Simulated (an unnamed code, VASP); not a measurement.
**Two plane-wave programs on Ag**

File POSCAR:

```
Ag
1.0
    2.7324823325      0.0000000000      0.0000000000
   -1.3662411663      2.3663991153      0.0000000000
    0.0000000000      0.0000000000      5.3614733468
Ag
2
Direct
    0.3333333333      0.6666666667      0.2500000000
    0.6666666667      0.3333333333      0.7500000000
```

The input INCAR.step1:

```
PREC     = Accurate       # precision mode
ENCUT    = 520            # plane-wave cutoff, eV
ISMEAR   = 0              # smearing method
SIGMA    = 0.15           # smearing width, eV
LREAL    = F              # projectors in reciprocal space
LASPH    = T              # aspherical terms in the spheres
NELM     = 80             # most SCF steps
NBANDS   = 18             # bands
GGA      = PE             # functional
ALGO     = Normal         # electronic algorithm
EDIFF    = 1E-4           # SCF threshold, eV
LWAVE    = T              # write WAVECAR
LCHARG   = F              # write CHGCAR
```

Contents of INCAR.step2:

```
PREC     = Accurate       # precision mode
ENCUT    = 520            # plane-wave cutoff, eV
EDIFF    = 1E-6           # SCF threshold, eV
ISMEAR   = 0              # smearing method
SIGMA    = 0.15           # smearing width, eV
LREAL    = F              # projectors in reciprocal space
LASPH    = T              # aspherical terms in the spheres
NELM     = 80             # most SCF steps
ALGO     = Normal         # electronic algorithm
ISIF     = 2              # what is computed and relaxed
LWAVE    = F              # write WAVECAR
LCHARG   = F              # write CHGCAR
METAGGA  = R2SCAN         # meta-GGA
LMIXTAU  = T            
NBANDS   = 18             # bands
ISTART   = 1
```

Contents of KPOINTS:

```
regular mesh
0
Gamma
  24 24 14
```

Input for the unnamed code:

```yaml
crystal:
  lattice:
    - [2.7324823325, 0.0, 0.0]
    - [-1.3662411663, 2.3663991153, 0.0]
    - [0.0, 0.0, 5.3614733468]
  atoms:
    - { symbol: Ag, position: [0.3333333333, 0.6666666667, 0.25] }
    - { symbol: Ag, position: [0.6666666667, 0.3333333333, 0.75] }
basis:
  ecutwfc: 500
kpoints:
  mp_grid: { grid: [24, 24, 14] }
hamiltonian:
  xc: r2scan
scf:
  occupations: { method: gaussian, width: 0.15 }
output:
  forces: true
  stress: true
  eigenvalues: true
```

Alike in both runs: task single point; functional r2SCAN; k mesh 24 × 24 × 14; occupations gaussian, width 0.15 eV; no spin polarisation.

```csv
,VASP,unnamed code
version,VASP 6.6.1,unnamed code
potentials or method,"VASP PAW PBE potentials, release 64 (Ag)","scalar-relativistic, plane waves, PAW"
plane-wave cutoff (eV),520,500
valence electrons in the cell,22,38
```

|  | VASP | unnamed code | unnamed code less VASP |
| --- | --- | --- | --- |
| gap on the k mesh at the Fermi level (eV) | none | none | - |
| pressure (GPa) | 4.8 | 4.6 | -0.23 |
| traceless stress, the component that is largest in VASP (GPa) | -13.25 | -13.05 | +0.196 |

VASP's potentials were made for PBE, not for r2SCAN. A gap of «none» marks a metal or a gap that the smearing closes. With one functional, cell and mesh, what is left measures potentials, basis and numerics. VASP's potentials hold 22 valence electrons a cell and the unnamed code's 38, so a difference there can come from the potentials and not from the codes.

Cost of the runs:

- unnamed code: 22 s of wall time on 1 thread of an Intel Xeon Platinum 8488C (Sapphire Rapids), started by `dft run input.yaml --threads 1 --pin off --max-ram 2560MiB --backend cpu --events-out ev --progress --plain --runs-dir out`.

Each time is that of a single run on a shared host, so it is rough. A time includes anything else that the run computed. The unnamed code was a development build. These times show the scale of the cost.
